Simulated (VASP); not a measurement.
# InAs in VASP: single point with PBE+D3(BJ)

Aim: the single point of InAs with PBE+D3(BJ).

All numbers are computed with VASP 6.6.1; they aren't measurements. Logs are shortened: lines on timing, memory, paths and dates and some standing lists are left out, and cuts for length are marked.

## 1. The cell of the first run

The cell holds a slab with vacuum, 4 atoms: a = 4.335 Å, b = 4.335 Å, c = 18.839 Å, α = 90.00°, β = 90.00°, γ = 120.00°.

## 2. Single point, PBE+D3(BJ) (layers slid over each other)

The input, INCAR:

```
SYSTEM = InAs
PREC = Accurate
ENCUT = 400
EDIFF = 1E-6
ISMEAR = 0
SIGMA = 0.05
LREAL = .False.
LASPH = .True.
NELM = 120
ALGO = Normal
ISIF = 2
LWAVE = .False.
LCHARG = .True.
LDIPOL = .True.
IDIPOL = 3
DIPOL = 0.5 0.5 0.374
GGA = PE
IVDW = 12
LELF = .True.
LVHAR = .True.
LVACPOTAV = .True.
NBANDS = 26
GGA_COMPAT = .False.
NELMDL = -8
```

The input, KPOINTS:

```
Automatic mesh
0
Gamma
  6 6 1
  0 0 0
```

The input, POSCAR:

```
InAs
1.0
    4.3353547912      0.0000000000      0.0000000000
   -2.1676773956      3.7545273836      0.0000000000
    0.0000000000      0.0000000000     18.8390652132
In As
2 2
Direct
    0.3333333333      0.6666666667      0.2744049425
    0.8888888889      1.4444444444      0.5084681806
    0.6666666667      0.3333333333      0.2388653550
    1.2222222222      1.1111111111      0.4729285931
```

Potentials or basis: VASP PAW PBE potentials, release 64 (In_d, As).

On the command line:

```bash
$ cat potpaw_PBE.64/In_d/POTCAR potpaw_PBE.64/As/POTCAR > POTCAR
$ mpirun -np 1 vasp_std > vasp.out
```

OUTCAR:

```text
SYSTEM = InAs
   PREC = Accurate
   ENCUT = 400
   EDIFF = 1E-6
   ISMEAR = 0
   LREAL = .False.
   LASPH = .True.
   NELM = 120
   ISIF = 2
   GGA = PE
   IVDW = 12
   NELMDL = -8
 IVDW          = 12

 ion  position               nearest neighbor table
   1  0.333  0.667  0.274-   3 2.59   3 2.59   3 2.59
   2  0.889  0.444  0.508-   4 2.59   4 2.59   4 2.59
   3  0.667  0.333  0.239-   1 2.59   1 2.59   1 2.59
   4  0.222  0.111  0.473-   2 2.59   2 2.59   2 2.59

  LATTYP: Found a hexagonal cell.
 ALAT       =     4.3353547912
 C/A-ratio  =     4.3454494777

  Lattice vectors:

 A1 = (   4.3353547912,   0.0000000000,   0.0000000000)
 A2 = (  -2.1676773956,   3.7545273836,   0.0000000000)
 A3 = (   0.0000000000,   0.0000000000,  18.8390652132)

Analysis of symmetry for initial positions (statically):
=====================================================================
 Subroutine PRICEL returns:
 Original cell was already a primitive cell.

 Routine SETGRP: Setting up the symmetry group for a
 hexagonal supercell.

 Subroutine GETGRP returns: Found  2 space group operations
 (whereof  2 operations were pure point group operations)
 out of a pool of 24 trial point group operations.

The static configuration has the point symmetry C_1h.

Analysis of symmetry for dynamics (positions and initial velocities):
=====================================================================
 Subroutine PRICEL returns:
 Original cell was already a primitive cell.

 Routine SETGRP: Setting up the symmetry group for a
 hexagonal supercell.

 Subroutine GETGRP returns: Found  2 space group operations
 (whereof  2 operations were pure point group operations)
 out of a pool of 24 trial point group operations.

The dynamic configuration has the point symmetry C_1h.

 Subroutine INISYM returns: Found  2 space group operations
 (whereof  2 operations are pure point group operations),
 and found     1 'primitive' translations

----------------------------------------------------------------------------------------

                                     Primitive cell

  volume of cell :     306.6474

  direct lattice vectors                    reciprocal lattice vectors
     4.335354791  0.000000000  0.000000000     0.230661629  0.133172554  0.000000000
    -2.167677396  3.754527384  0.000000000     0.000000000  0.266345108  0.000000000
     0.000000000  0.000000000 18.839065213     0.000000000  0.000000000  0.053081190

  length of vectors
     4.335354791  4.335354791 18.839065213     0.266345108  0.266345108  0.053081190

  position of ions in fractional coordinates (direct lattice)
     0.333333333  0.666666667  0.274404942
     0.888888889  0.444444444  0.508468181
     0.666666667  0.333333333  0.238865355
     0.222222222  0.111111111  0.472928593

  ion indices of the primitive-cell ions
   primitive index   ion index
                 1           1
                 2           2
                 3           3
                 4           4

----------------------------------------------------------------------------------------

 KPOINTS: Automatic mesh

Automatic generation of k-mesh.
 Grid dimensions read from file:
 generate k-points for:    6    6    1

 Generating k-lattice:

  Cartesian coordinates                     Fractional coordinates (reciprocal lattice)
     0.038443605  0.022195426  0.000000000     0.166666667 -0.000000000  0.000000000
     0.000000000  0.044390851  0.000000000     0.000000000  0.166666667  0.000000000
     0.000000000  0.000000000  0.053081190     0.000000000  0.000000000  1.000000000

  Length of vectors
     0.044390851  0.044390851  0.053081190

  Shift w.r.t. Gamma in fractional coordinates (k-lattice)
     0.000000000  0.000000000  0.000000000

 Subroutine IBZKPT returns following result:
 ===========================================

 Found     13 irreducible k-points:

 Following reciprocal coordinates:
            Coordinates               Weight
  0.000000  0.000000  0.000000      1.000000
  0.166667  0.000000  0.000000      2.000000
  0.000000  0.166667  0.000000      4.000000
  0.333333  0.000000  0.000000      2.000000
  0.000000  0.333333  0.000000      4.000000
  0.500000  0.000000  0.000000      1.000000
  0.000000  0.500000  0.000000      2.000000
  0.166667  0.166667  0.000000      4.000000
 -0.166667  0.333333  0.000000      2.000000
  0.333333  0.166667  0.000000      4.000000
 -0.166667  0.500000  0.000000      4.000000
  0.500000  0.333333  0.000000      4.000000
  0.333333  0.333333  0.000000      2.000000
   k-points           NKPTS =     13   k-points in BZ     NKDIM =     13   number of bands    NBANDS=     26
   number of dos      NEDOS =    301   number of ions     NIONS =      4
   total plane-waves  NPLWV =  98784
   dimension x,y,z NGX =    28 NGY =   28 NGZ =  126
   dimension x,y,z NGXF=    56 NGYF=   56 NGZF=  252
   ions per type =               2   2
   NGX,Y,Z   is equivalent  to a cutoff of  10.74, 10.74, 11.12 a.u.
   NGXF,Y,Z  is equivalent  to a cutoff of  21.47, 21.47, 22.24 a.u.
 SYSTEM =  InAs
   PREC   = accura    normal or accurate (medium, high low for compatibility)
   ISTART =      0    job   : 0-new  1-cont  2-samecut
   ICHARG =      2    charge: 1-file 2-atom 10-const
   ISPIN  =      1    spin polarized calculation?
   LNONCOLLINEAR =      F non collinear calculations
   LSORBIT =      F    spin-orbit coupling
   LASPH  =      T    aspherical Exc in radial PAW
   ENCUT  =  400.0 eV  29.40 Ry    5.42 a.u.   7.07  7.07 30.72*2*pi/ulx,y,z
   NELM   =    120;   NELMIN=  2; NELMDL= -8     # of ELM steps
   EDIFF  = 0.1E-05   stopping-criterion for ELM
   LREAL  =      F    real-space projection
   EDIFFG = 0.1E-04   stopping-criterion for IOM
   NSW    =      0    number of steps for IOM
   IBRION =     -1    ionic relax: 0-MD 1-quasi-New 2-CG
   NFREE  =      0    steps in history (QN), initial steepest desc. (CG)
   ISIF   =      2    stress and relaxation
   ISYM   =      2    0-nonsym 1-usesym 2-fastsym
   POTIM  = 0.5000    time-step for ionic-motion
   TEBEG  =    0.0;   TEEND  =   0.0 temperature during run
   PSTRESS=    0.0 pullay stress
   NELECT =      36.0000    total number of electrons
   NUPDOWN=      -1.0000    fix difference up-down
   EMIN   =  10.00;   EMAX   =-10.00  energy-range for DOS
   EFERMI =   0.00;   METHOD = LEGACY
   ISMEAR =     0;   SIGMA  =   0.05  broadening in eV -4-tet -1-fermi 0-gaus
   EFERMI_NEDOS =   21; number of points for ismear=-14 and -15
   IALGO  =     38    algorithm
   IMIX   =      4    mixing-type and parameters
     AMIX     =   0.40;   BMIX     =  1.00
     AMIX_MAG =   1.60;   BMIX_MAG =  1.00
  volume/ion in A,a.u.               =      76.66       517.34
  Fermi-wavevector in a.u.,A,eV,Ry     =   0.801609  1.514821  8.742790  0.642577
  Thomas-Fermi vector in A             =   1.909129
   LORBIT       =      0    0 simple, 1 ext, 2 COOP (PROOUT), +10 PAW based schemes
   GGA     = PE    functional components
   LHFCALC =     F    Hartree Fock is set to
   AEXX    =    0.0000 exact exchange contribution
   IVDW    =    12    specifies the selected vdW correction
   LEPSILON=     F    determine dielectric tensor
   LRPA    =     F    only Hartree local field effects (RPA)
 non-spin polarized calculation
 Gauss-broadening in eV      SIGMA  =   0.05
  energy-cutoff  :      400.00
  volume of cell :      306.65
 maximum number of plane-waves:      5613
   NGX = 15   NGY = 15   NGZ = 61

 number of electron      36.0000004 magnetization

 dipolmoment           0.000000      0.000000     -0.151514 electrons x Angstroem

 Free energy of the ion-electron system (eV)
  ---------------------------------------------------
  ext. energy  EPLUGINS =         0.00000000
  ---------------------------------------------------
  free energy    TOTEN  =       -13.84276412 eV

  energy without entropy =      -13.84265273  energy(sigma->0) =      -13.84270842

 E-fermi :  -1.2878     XC(G=0):  -4.1651

 val. band max:       -1.3781065199   @ k =   0.0000   0.0000   0.0000
 cond. band min:      -1.2058515793   @ k =   0.0000   0.0000   0.0000
 fundamental gap:      0.1722549405
 Fermi energy:        -1.2878152917

 k-point     1 :       0.0000    0.0000    0.0000
  band No.  band energies     occupation
      1     -16.2141      2.00000
      2     -16.1020      2.00000
      3     -16.1008      2.00000
      4     -16.0169      2.00000
      5     -16.0151      2.00000
      6     -15.4662      2.00000
[... 18 lines left out ...]
     25       2.9779      0.00000
     26       3.6099      0.00000

 k-point     2 :       0.1667    0.0000    0.0000
  band No.  band energies     occupation
      1     -16.2101      2.00000
      2     -16.1100      2.00000
      3     -16.0970      2.00000
      4     -16.0210      2.00000
      5     -16.0067      2.00000
      6     -15.4622      2.00000
[... 18 lines left out ...]
     25       3.5017      0.00000
     26       3.6140      0.00000

 k-point     3 :       0.0000    0.1667    0.0000
  band No.  band energies     occupation
      1     -16.2104      2.00000
      2     -16.1105      2.00000
      3     -16.0962      2.00000
      4     -16.0198      2.00000
      5     -16.0079      2.00000
      6     -15.4621      2.00000
[... 18 lines left out ...]
     25       3.4672      0.00000
     26       3.6317      0.00000

 k-point     4 :       0.3333    0.0000    0.0000
  band No.  band energies     occupation
      1     -16.2142      2.00000
      2     -16.1169      2.00000
      3     -16.0908      2.00000
      4     -16.0284      2.00000
      5     -15.9860      2.00000
      6     -15.4664      2.00000
[... 18 lines left out ...]
     25       4.4370      0.00000
     26       4.8832      0.00000

 k-point     5 :       0.0000    0.3333    0.0000
  band No.  band energies     occupation
      1     -16.2154      2.00000
      2     -16.1163      2.00000
      3     -16.0903      2.00000
      4     -16.0273      2.00000
      5     -15.9869      2.00000
      6     -15.4661      2.00000
[... 18 lines left out ...]
     25       4.4275      0.00000
     26       4.9271      0.00000

 k-point     6 :       0.5000    0.0000    0.0000
  band No.  band energies     occupation
      1     -16.2220      2.00000
      2     -16.1150      2.00000
      3     -16.0890      2.00000
      4     -16.0316      2.00000
      5     -15.9740      2.00000
      6     -15.4743      2.00000
[... 18 lines left out ...]
     25       5.0448      0.00000
     26       5.1169      0.00000

 k-point     7 :       0.0000    0.5000    0.0000
  band No.  band energies     occupation
      1     -16.2235      2.00000
      2     -16.1141      2.00000
      3     -16.0887      2.00000
      4     -16.0306      2.00000
      5     -15.9749      2.00000
      6     -15.4738      2.00000
[... 18 lines left out ...]
     25       5.1649      0.00000
     26       5.2599      0.00000

 k-point     8 :       0.1667    0.1667    0.0000
  band No.  band energies     occupation
      1     -16.2093      2.00000
      2     -16.1177      2.00000
      3     -16.0926      2.00000
      4     -16.0252      2.00000
      5     -15.9939      2.00000
      6     -15.4610      2.00000
[... 18 lines left out ...]
     25       3.4320      0.00000
     26       4.4033      0.00000

 k-point     9 :      -0.1667    0.3333    0.0000
  band No.  band energies     occupation
      1     -16.2100      2.00000
      2     -16.1180      2.00000
      3     -16.0918      2.00000
      4     -16.0240      2.00000
      5     -15.9949      2.00000
      6     -15.4608      2.00000
[... 18 lines left out ...]
     25       3.4172      0.00000
     26       4.4597      0.00000

 k-point    10 :       0.3333    0.1667    0.0000
  band No.  band energies     occupation
      1     -16.2141      2.00000
      2     -16.1171      2.00000
      3     -16.0918      2.00000
      4     -16.0287      2.00000
      5     -15.9807      2.00000
      6     -15.4660      2.00000
[... 18 lines left out ...]
     25       4.5790      0.00000
     26       4.8197      0.00000

 k-point    11 :      -0.1667    0.5000    0.0000
  band No.  band energies     occupation
      1     -16.2153      2.00000
      2     -16.1166      2.00000
      3     -16.0913      2.00000
      4     -16.0277      2.00000
      5     -15.9815      2.00000
      6     -15.4656      2.00000
[... 18 lines left out ...]
     25       4.5072      0.00000
     26       4.8435      0.00000

 k-point    12 :       0.5000    0.3333    0.0000
  band No.  band energies     occupation
      1     -16.2150      2.00000
      2     -16.1165      2.00000
      3     -16.0917      2.00000
      4     -16.0281      2.00000
      5     -15.9812      2.00000
      6     -15.4657      2.00000
[... 18 lines left out ...]
     25       4.5922      0.00000
     26       4.8412      0.00000

 k-point    13 :       0.3333    0.3333    0.0000
  band No.  band energies     occupation
      1     -16.2105      2.00000
      2     -16.1168      2.00000
      3     -16.0940      2.00000
      4     -16.0263      2.00000
      5     -15.9835      2.00000
      6     -15.4613      2.00000
[... 18 lines left out ...]
     25       4.4213      0.00000
     26       4.9407      0.00000

------------------------ aborting loop because EDIFF is reached ----------------------------------------

 Edisp (eV)   -0.73403

 E8    (eV) :    -0.3502

  FORCE on cell =-STRESS in cart. coord.  units (eV):
  Direction    XX          YY          ZZ          XY          YZ          ZX
  --------------------------------------------------------------------------------------
  -------------------------------------------------------------------------------------
  Total      -0.01369    -0.10707    -0.58625     0.08087    -0.06591    -0.11416
  in kB      -0.07151    -0.55940    -3.06304     0.42252    -0.34438    -0.59649
  external pressure =       -1.23 kB  Pullay stress =        0.00 kB

 VOLUME and BASIS-vectors are now :
 -----------------------------------------------------------------------------
  energy-cutoff  :      400.00
  volume of cell :      306.65
      direct lattice vectors                 reciprocal lattice vectors
     4.335354791  0.000000000  0.000000000     0.230661629  0.133172554  0.000000000
    -2.167677396  3.754527384  0.000000000     0.000000000  0.266345108  0.000000000
     0.000000000  0.000000000 18.839065213     0.000000000  0.000000000  0.053081190

 POSITION                                       TOTAL-FORCE (eV/Angst)
 -----------------------------------------------------------------------------------
     -0.00000      2.50302      5.16953        -0.010080     -0.005820      0.135890
      2.89024      1.66868      9.57907        -0.002431     -0.001404     -0.014560
      2.16768      1.25151      4.50000         0.034071      0.019671      0.005227
      0.72256      0.41717      8.90953        -0.021560     -0.012448     -0.126557
 -----------------------------------------------------------------------------------
    total drift:                                0.000412      0.000237     -0.001331

  FREE ENERGIE OF THE ION-ELECTRON SYSTEM (eV)
  ---------------------------------------------------
  free  energy   TOTEN  =       -14.5767935868 eV

  energy  without entropy=      -14.5766821988  energy(sigma->0) =      -14.57673789

 vacuum level on the upper side and lower side of the slab         2.410         4.094
```

It took 3.1 min on 1 thread of Intel Xeon (Emerald Rapids), shared host; peak memory 0.33 GiB.

Results:

```
Free energy                : -14.5768 eV
Largest force              : 0.136 eV/Å
Band gap on the k mesh     : 0.17 eV
Dispersion energy per atom : -0.184 eV
```

Forces on the atoms (eV/Å):
```
In  -0.010 -0.006  0.136
In  -0.002 -0.001 -0.015
As   0.034  0.020  0.005
As  -0.022 -0.012 -0.127
```

Caveat: the cell differs from its parent crystal (layers slid over each other); semilocal functionals underestimate gaps, and a narrow one can read as zero; spin-orbit coupling is left out, which moves the levels of the heavy elements.
